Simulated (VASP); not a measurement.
# Li8Nb8HO23 (a cell with a defect) in VASP: further runs

The runs below take Li8Nb8HO23 (a cell with a defect) through single point, with r2SCAN, PBE.

Everything below comes from runs of VASP 6.6.1. Logs are shortened: lines on timing, memory, paths and dates and some standing lists are left out, and cuts for length are marked.

### Step 1. The cell of the first run

The cell holds a defect, 40 atoms: a = 5.550 Å, b = 11.101 Å, c = 11.101 Å, α = 55.75°, β = 55.75°, γ = 55.75°.

### Step 2. Single point, r2SCAN, collinear spin

Contents of POSCAR:

```
Li8Nb8HO23
1.0
    2.5949501352      1.4981951591      4.6722232478
   -5.1899002704      2.9963903182      9.3444464955
    0.0000000000     -5.9927806363      9.3444464955
Li Nb O H
8 8 23 1
Direct
    0.7307652768      0.3460464292      0.3585433062
    0.2095798297      0.1199868170      0.1088665983
    0.7259386955      0.3559614825      0.8607984902
    0.2175385185      0.1139874830      0.6132382293
    0.7295660075      0.8625986965      0.3663864494
    0.2181622870      0.6090000933      0.1128986730
    0.7216490931      0.8568666841      0.8607161836
    0.2069934540      0.6116053994      0.6158586334
    0.9926060338      0.5025246058      0.5043958855
    0.5017716758      0.2510851126      0.2517314663
    0.9950873838      0.5062024594      1.0034298379
    0.5057521333      0.2503644001      0.7560445347
    0.9961255822      1.0041027058      0.5051890672
    0.5051644210      0.7673135911      0.2480632698
    1.0097186885      1.0001610584      1.0038921297
    0.5035327433      0.7493946448      0.7535818517
    0.2885359177      0.3256809554      0.4408423751
    0.6396343481      0.4442559561      0.1377797875
    0.8919640255      0.1397797501      0.3199188754
    0.3947643616      0.0691776058      0.3894700437
    0.7772907029      0.1952867634      0.0711474505
    0.1408781915      0.3851751123      0.1957594608
    0.2728408743      0.3230795387      0.9410909364
    0.6334712358      0.4505157270      0.6349689293
    0.8882618292      0.1473595655      0.8164185929
    0.3905726234      0.0699887094      0.8851870206
    0.7846660595      0.1913046236      0.5707712635
    0.1541856233      0.3926501630      0.6856316917
    0.2732699761      0.8211713565      0.4426265706
    0.6337891869      0.9509246247      0.1315999731
    0.8865547220      0.6353198992      0.3206014781
    0.7718259499      0.6873820783      0.0762839992
    0.1339520312      0.8885737813      0.1919157016
    0.2723160025      0.8218778234      0.9400531203
    0.6396797847      0.9447726953      0.6370770126
    0.8860209424      0.6413896266      0.8195110431
    0.3927818591      0.5681495179      0.8881597341
    0.7890426992      0.6933599121      0.5675993053
    0.1444143616      0.8835273739      0.6936033853
    0.3841045934      0.5743822089      0.3848404785
```

Contents of INCAR.step1:

```
ALGO     = Normal         # electronic algorithm
EDIFF    = 1E-4           # SCF threshold, eV
ENCUT    = 520            # plane-wave cutoff, eV
GGA      = PE             # functional
ISMEAR   = -1             # smearing method
ISPIN    = 2              # spin polarisation
LASPH    = True           # aspherical terms in the spheres
LCHARG   = False          # write CHGCAR
LMAXMIX  = 4              # l up to which the mixer works
LREAL    = Auto         
LWAVE    = True           # write WAVECAR
MAGMOM   = 0 0 0 0 0 0 0 0 0.1 0.05 0.11 0.1 0.08 0.39 0.18 0.08 -0.01 0 0 0 -0.01 0 -0.01 -0.01 0.02 -0.01 -0.01 0 -0.02 -0.01 -0.02 -0.02 -0.01 -0.01 0 0 0 0 0 0 # initial moments
NBANDS   = 164            # bands
NELECT   = 268.0        
NELM     = 150            # most SCF steps
NUPDOWN  = 2.0            # fixed moment
PREC     = Accurate       # precision mode
SIGMA    = 0.01           # smearing width, eV
```

Contents of INCAR.step2:

```
ALGO     = Normal         # electronic algorithm
EDIFF    = 1E-6           # SCF threshold, eV
ENCUT    = 520            # plane-wave cutoff, eV
ISIF     = 2              # what is computed and relaxed
ISMEAR   = -1             # smearing method
ISPIN    = 2              # spin polarisation
ISTART   = 1            
LASPH    = True           # aspherical terms in the spheres
LCHARG   = False          # write CHGCAR
LMAXMIX  = 4              # l up to which the mixer works
LMIXTAU  = True         
LORBIT   = 11             # projections on sites
LREAL    = Auto         
LWAVE    = False          # write WAVECAR
MAGMOM   = 0 0 0 0 0 0 0 0 0.1 0.05 0.11 0.1 0.08 0.39 0.18 0.08 -0.01 0 0 0 -0.01 0 -0.01 -0.01 0.02 -0.01 -0.01 0 -0.02 -0.01 -0.02 -0.02 -0.01 -0.01 0 0 0 0 0 0 # initial moments
METAGGA  = R2SCAN         # meta-GGA
NBANDS   = 164            # bands
NELECT   = 268.0        
NELM     = 150            # most SCF steps
NUPDOWN  = 2.0            # fixed moment
PREC     = Accurate       # precision mode
SIGMA    = 0.01           # smearing width, eV
```

Contents of KPOINTS:

```
Automatic mesh
0
Gamma
  1 1 1
  0.25 0.25 0.25
```

Potentials or basis: VASP PAW PBE potentials, release 64 (Li_sv, Nb_sv, O, H).

Started as:

```console
> cat potpaw_PBE.64/Li_sv/POTCAR potpaw_PBE.64/Nb_sv/POTCAR potpaw_PBE.64/O/POTCAR potpaw_PBE.64/H/POTCAR > POTCAR
> cp INCAR.step1 INCAR
> mpirun -np 1 vasp_std > vasp.out
> cp INCAR.step2 INCAR
> mpirun -np 1 vasp_std > vasp.out
```

OUTCAR:

```text
EDIFF = 1E-6
   ENCUT = 520
   ISIF = 2
   ISMEAR = -1
   ISPIN = 2
   ISTART = 1
   LASPH = True
   LORBIT = 11
   LREAL = Auto
   METAGGA = R2SCAN
   NELECT = 268.0
   NELM = 150
   NUPDOWN = 2.0
   PREC = Accurate

 ion  position               nearest neighbor table
   1  0.731  0.346  0.359-  22 2.06  27 2.06  19 2.14  17 2.19  18 2.28
   2  0.210  0.120  0.109-  23 2.03  19 2.03  30 2.07  21 2.26
   3  0.726  0.356  0.861-  21 2.05  37 2.08  28 2.14  25 2.20
   4  0.218  0.114  0.613-  25 2.03  35 2.07  17 2.11
   5  0.730  0.863  0.366-  38 2.01  33 2.02  20 2.03
   6  0.218  0.609  0.113-  31 2.04  18 2.06  34 2.10
   7  0.722  0.857  0.861-  39 2.07  26 2.08  32 2.11  36 2.25
   8  0.207  0.612  0.616-  36 2.01  24 2.05  29 2.09  38 2.23  28 2.24
   9  0.993  0.503  0.504-  24 1.87  31 1.92  17 1.92  38 2.08  28 2.09
  10  0.502  0.251  0.252-  22 1.90  20 1.90  21 1.90  18 2.12  17 2.13  19 2.14
  11  0.995  0.506  0.003-  18 1.91  36 1.93  23 1.96  32 2.03  22 2.12  37 2.13
  12  0.506  0.250  0.756-  26 1.91  28 1.94  27 1.96  23 2.06  25 2.07  24 2.14
  13  0.996  0.004  0.505-  35 1.90  19 1.92  29 1.96  27 2.05  39 2.10  20 2.15
  14  0.505  0.767  0.248-  33 1.96  32 1.97  30 1.99  29 2.03  31 2.09
  15  0.010  0.000  0.004-  34 1.93  30 1.93  25 1.99  33 2.03  26 2.09  21 2.12
  16  0.504  0.749  0.754-  37 1.91  39 1.92  38 1.95  34 2.07  36 2.09  35 2.13
  17  0.289  0.326  0.441-   9 1.92   4 2.11  10 2.13   1 2.19
[... 7 lines left out ...]
  25  0.888  0.147  0.816-  15 1.99   4 2.03  12 2.07   3 2.20
  26  0.391  0.070  0.885-  12 1.91   7 2.08  15 2.09
  27  0.785  0.191  0.571-  12 1.96  13 2.05   1 2.06
  28  0.154  0.393  0.686-  12 1.94   9 2.09   3 2.14   8 2.24
  29  0.273  0.821  0.443-  13 1.96  14 2.03   8 2.09
  30  0.634  0.951  0.132-  15 1.93  14 1.99   2 2.07
  31  0.887  0.635  0.321-   9 1.92   6 2.04  14 2.09
  32  0.772  0.687  0.076-  14 1.97  11 2.03   7 2.11
  33  0.134  0.889  0.192-  14 1.96   5 2.02  15 2.03
  34  0.272  0.822  0.940-  15 1.93  16 2.07   6 2.10
  35  0.640  0.945  0.637-  13 1.90   4 2.07  16 2.13
  36  0.886  0.641  0.820-  11 1.93   8 2.01  16 2.09   7 2.25
  37  0.393  0.568  0.888-  16 1.91   3 2.08  11 2.13
  38  0.789  0.693  0.568-  16 1.95   5 2.01   9 2.08   8 2.23
  39  0.144  0.884  0.694-  16 1.92   7 2.07  13 2.10
  40  0.384  0.574  0.385-

  LATTYP: Found a base centered monoclinic cell.
 ALAT       =    15.1977748150
 B/A-ratio  =     0.6829815988
 C/A-ratio  =     0.3652177897
 COS(beta)  =    -0.0918250334

  Lattice vectors:

 A1 = (   7.7848504056,  -1.4981951591,  -4.6722232477)
 A2 = (   2.5949501352,   7.4909757954,  -4.6722232477)
 A3 = (   2.5949501352,   1.4981951591,   4.6722232478)

Analysis of symmetry for initial positions (statically):
=====================================================================
 Subroutine PRICEL returns:
 Original cell was already a primitive cell.

 Routine SETGRP: Setting up the symmetry group for a
 base centered monoclinic supercell.

 Subroutine GETGRP returns: Found  1 space group operations
 (whereof  1 operations were pure point group operations)
 out of a pool of  4 trial point group operations.

The static configuration has the point symmetry C_1 .

Analysis of symmetry for dynamics (positions and initial velocities):
=====================================================================
 Subroutine PRICEL returns:
 Original cell was already a primitive cell.

 Routine SETGRP: Setting up the symmetry group for a
 base centered monoclinic supercell.

 Subroutine GETGRP returns: Found  1 space group operations
 (whereof  1 operations were pure point group operations)
 out of a pool of  4 trial point group operations.

The dynamic configuration has the point symmetry C_1 .

Analysis of structural, dynamic, and magnetic symmetry:
=====================================================================
 Subroutine PRICEL returns:
[... 158 lines left out ...]
   LASPH  =      T    aspherical Exc in radial PAW
   ENCUT  =  520.0 eV  38.22 Ry    6.18 a.u.  10.32 20.64 20.64*2*pi/ulx,y,z
   NELM   =    150;   NELMIN=  2; NELMDL=  0     # of ELM steps
   EDIFF  = 0.1E-05   stopping-criterion for ELM
   LREAL  =      T    real-space projection
   EDIFFG = 0.1E-04   stopping-criterion for IOM
   NSW    =      0    number of steps for IOM
[... 5 lines left out ...]
   TEBEG  =    0.0;   TEEND  =   0.0 temperature during run
   PSTRESS=    0.0 pullay stress
   NELECT =     268.0000    total number of electrons
   NUPDOWN=       2.0000    fix difference up-down
   EMIN   =  10.00;   EMAX   =-10.00  energy-range for DOS
   EFERMI =   0.00;   METHOD = LEGACY
   ISMEAR =    -1;   SIGMA  =   0.01  broadening in eV -4-tet -1-fermi 0-gaus
   EFERMI_NEDOS =   21; number of points for ismear=-14 and -15
   IALGO  =     38    algorithm
   IMIX   =      4    mixing-type and parameters
     AMIX     =   0.40;   BMIX     =  1.00
     AMIX_MAG =   1.60;   BMIX_MAG =  1.00
  volume/ion in A,a.u.               =      10.90        73.55
  Fermi-wavevector in a.u.,A,eV,Ry     =   1.392010  2.630517 26.363898  1.937692
  Thomas-Fermi vector in A             =   2.515794
   LORBIT       =     11    0 simple, 1 ext, 2 COOP (PROOUT), +10 PAW based schemes
   METAGGA = R2SCAN    functional components
   LHFCALC =     F    Hartree Fock is set to
   AEXX    =    0.0000 exact exchange contribution
   IVDW    =     0    specifies the selected vdW correction
   LEPSILON=     F    determine dielectric tensor
   LRPA    =     F    only Hartree local field effects (RPA)
 spin polarized calculation
  energy-cutoff  :      520.00
  volume of cell :      435.95
 maximum number of plane-waves:     11741
 NGX is ok and might be reduce to    42
   NGX = 21   NGY = 41   NGZ = 41

 number of electron     268.0000015 magnetization       2.0000000

 Free energy of the ion-electron system (eV)
  ---------------------------------------------------
  ext. energy  EPLUGINS =         0.00000000
  ---------------------------------------------------
  free energy    TOTEN  =      -460.27871958 eV

  energy without entropy =     -460.27871957  energy(sigma->0) =     -460.27871958

 E-fermi :   3.3527     XC(G=0): -11.2957

 val. band max:        6.4490962391   @ k =   0.2500   0.2500   0.2500
 cond. band min:       6.8043209897   @ k =   0.2500   0.2500   0.2500
 fundamental gap:      0.3552247506
 Fermi energy:         6.6267123162

 spin component 1

 k-point     1 :       0.2500    0.2500    0.2500
  band No.  band energies     occupation
      1     -53.0708      1.00000
      2     -53.0635      1.00000
      3     -53.0536      1.00000
      4     -52.9650      1.00000
      5     -52.9522      1.00000
      6     -52.8889      1.00000
[... 138 lines left out ...]
    145       7.5932      0.00000
    146       7.7340      0.00000
 Fermi energy:         3.3527456565

 spin component 2

 k-point     1 :       0.2500    0.2500    0.2500
  band No.  band energies     occupation
      1     -52.9855      1.00000
      2     -52.9531      1.00000
      3     -52.9291      1.00000
      4     -52.8063      1.00000
      5     -52.7863      1.00000
      6     -52.7230      1.00000
[... 138 lines left out ...]
    145       7.9107      0.00000
    146       8.0061      0.00000
 [bands above 146 left out]

------------------------ aborting loop because EDIFF is reached ----------------------------------------

  FORCE on cell =-STRESS in cart. coord.  units (eV):
  Direction    XX          YY          ZZ          XY          YZ          ZX
  --------------------------------------------------------------------------------------
  -------------------------------------------------------------------------------------
  Total       -2.3101635     -0.5626179     -1.8107168     -0.1495360      1.7783448      0.4333509
  in kB       -8.4902614     -2.0677209     -6.6547061     -0.5495714      6.5357334      1.5926416
  external PRESSURE =      -5.7375628 kB  Pullay stress =       0.0000000 kB

 VOLUME and BASIS-vectors are now :
 -----------------------------------------------------------------------------
  energy-cutoff  :      520.00
  volume of cell :      435.95
      direct lattice vectors                 reciprocal lattice vectors
     2.594950135  1.498195159  4.672223248     0.192681930  0.111244964  0.071343623
    -5.189900270  2.996390318  9.344446495    -0.096340965  0.055622482  0.035671811
     0.000000000 -5.992780636  9.344446495    -0.000000000 -0.111244964  0.035671811

 POSITION                                       TOTAL-FORCE (eV/Angst)
 -----------------------------------------------------------------------------------
      0.10035     -0.01695      9.99830        -0.004345      0.003593     -0.009140
     -0.07887      0.02111      3.11771         0.060262     -0.002440      0.002297
      0.03637     -3.00438     14.76170         0.008348      0.035656     -0.028928
     -0.02708     -3.00754      7.81191        -0.028012      0.025354     -0.034598
     -2.58361      1.48204     14.89288         0.019272      0.018923     -0.060268
     -2.59453      1.47507      7.76505        -0.035483     -0.002227     -0.041814
[... 32 lines left out ...]
     -4.21067     -1.29286     15.41215         0.046557      0.042392      0.031879
     -1.98425     -0.00973     10.75803        -0.021767     -0.031911     -0.020472
 -----------------------------------------------------------------------------------
    total drift:                               -0.030191      0.047607     -0.066862

  FREE ENERGIE OF THE ION-ELECTRON SYSTEM (eV)
  ---------------------------------------------------
  free  energy   TOTEN  =      -460.2787195793 eV

  energy  without entropy=     -460.2787195720  energy(sigma->0) =     -460.27871958

 total charge

# of ion       s       p       d       tot
------------------------------------------
    1        2.010   0.015   0.000   2.025
    2        2.011   0.015   0.000   2.026
    3        2.009   0.014   0.000   2.024
    4        2.010   0.014   0.000   2.024
    5        2.011   0.015   0.000   2.027
    6        2.010   0.015   0.000   2.024
[... 32 lines left out ...]
   39        1.573   3.528   0.000   5.101
   40        0.569   0.004   0.000   0.572
--------------------------------------------------
tot         70.404 130.215  16.290 216.909

 magnetization (x)

# of ion       s       p       d       tot
------------------------------------------
    1        0.000   0.000   0.000   0.000
    2        0.000   0.000   0.000   0.000
    3       -0.000   0.000   0.000  -0.000
    4        0.000   0.000   0.000   0.000
    5       -0.000   0.000   0.000   0.000
    6        0.000   0.000   0.000   0.000
[... 32 lines left out ...]
   39       -0.000  -0.003   0.000  -0.003
   40       -0.004   0.001   0.000  -0.003
--------------------------------------------------
tot          0.013  -0.139   1.746   1.619
```

Run time: 62 min. Hardware: 1 thread of Intel Xeon 8259CL, shared host; peak memory 1.1 GiB.

What came out:

| Property | Result |
| --- | --- |
| Free energy | -460.2787 eV |
| Largest force | 0.276 eV/Å |
| Net moment | 2.00 μB per cell |
| Site moments | Li +0.00, -0.00 (each value once); Nb +0.18, +0.08, +0.17, +0.13, +0.62, +0.29, +0.12 (each value once); O -0.01, -0.00, +0.01, -0.02, +0.00 (each value once); H -0.00 μB |
| Valence electrons inside the program's atomic spheres | Li 2.02, 2.03 (each value once); Nb 10.41, 10.36, 10.34, 10.33, 10.40 (each value once); O 5.10, 5.09, 5.11 (each value once); H 0.57 |

Forces on the atoms (eV/Å):
```
Li  -0.004  0.004 -0.009
Li   0.060 -0.002  0.002
Li   0.008  0.036 -0.029
Li  -0.028  0.025 -0.035
Li   0.019  0.019 -0.060
Li  -0.035 -0.002 -0.042
Li  -0.036 -0.024 -0.015
Li   0.036 -0.014 -0.010
Nb  -0.109  0.089 -0.144
Nb  -0.028  0.036 -0.101
Nb  -0.068 -0.003 -0.025
Nb  -0.007 -0.060 -0.072
Nb   0.070  0.012 -0.136
Nb   0.073  0.019 -0.092
Nb   0.056 -0.208 -0.048
Nb  -0.005 -0.031 -0.059
O   -0.029  0.030 -0.002
O    0.081  0.022  0.004
O   -0.019 -0.118  0.053
O   -0.105  0.055  0.045
O   -0.036 -0.103  0.074
O    0.124  0.035  0.046
O    0.002  0.065  0.011
O    0.087  0.034  0.042
O   -0.079 -0.051 -0.039
O   -0.082  0.102  0.073
O    0.030 -0.079  0.031
O    0.086 -0.020  0.044
O   -0.126 -0.005  0.118
O    0.033  0.167  0.139
O    0.146 -0.178  0.151
O    0.080  0.012  0.011
O   -0.169  0.137 -0.105
O   -0.019  0.064  0.040
O    0.073  0.073  0.047
O   -0.033 -0.090  0.000
O   -0.084  0.058  0.032
O    0.012 -0.116  0.045
O    0.047  0.042  0.032
H   -0.022 -0.032 -0.020
```

Caveat: the k points lie up to 1.14 Å⁻¹ apart, too coarse for converged energies, forces and pressures; the cell carries a net charge on a neutralising background, which shifts energy and pressure; the cell is charged against a uniform background, so pressure and absolute levels hang on convention; the cutoff is under 1.25 times the usual one of these potentials, so pressure, stress and relaxed cells hold a basis-set (Pulay) error; the moment is held away from its start; the PAW data sets were made with another functional, which shifts forces and pressure a little; the total moment is fixed, so each spin has its own Fermi level and the state may be an excited one.

(Part 1 of 2 ends here.)
